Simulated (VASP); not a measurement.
**InAs: single point with LDA**

The system is InAs.

```xyz
2
Lattice="0.0000 2.8688 2.8688 2.8688 0.0000 2.8688 2.8688 2.8688 0.0000" Properties=species:S:1:pos:R:3 pbc="T T T"
In    0.0000    0.0000    0.0000
As    1.4344    1.4344    1.4344
```

| Property | Result |
| --- | --- |
| Program | VASP 6.6.1 |
| Task | single point |
| Functional | LDA |
| Potentials or basis | VASP PAW LDA potentials, release 64 (In_d, As) |
| Cutoff | 500 eV |
| k mesh | 10 × 10 × 10 |
| Occupations | gaussian, width 0.02 eV |
| Spin | no spin polarisation |

```json
{
  "Pressure": "12.8 GPa",
  "Band gap on the k mesh": "0.41 eV"
}
```

Levels at points of the mesh, in eV from the valence-band top:
```
           k point  band 6  band 7  band 8  band 9  band 10  band 11  band 12  band 13
(0.00, 0.00, 0.00)  -13.07    0.00    0.00    0.00     0.41     3.86     3.86     3.86
(0.50, 0.00, 0.00)  -11.02   -6.75   -1.26   -1.26     1.16     4.66     4.66     6.77
(0.50, 0.50, 0.00)  -10.30   -6.68   -2.94   -2.94     1.13     1.91    10.09    10.26
```

It took 70 s on 1 thread of Intel Xeon 8481C, on a shared host, peak memory 0.17 GiB.

Caveat: the cell stands under pressure; semilocal functionals underestimate gaps, and a narrow one can read as zero; spin-orbit coupling is left out, which moves the levels of the heavy elements.
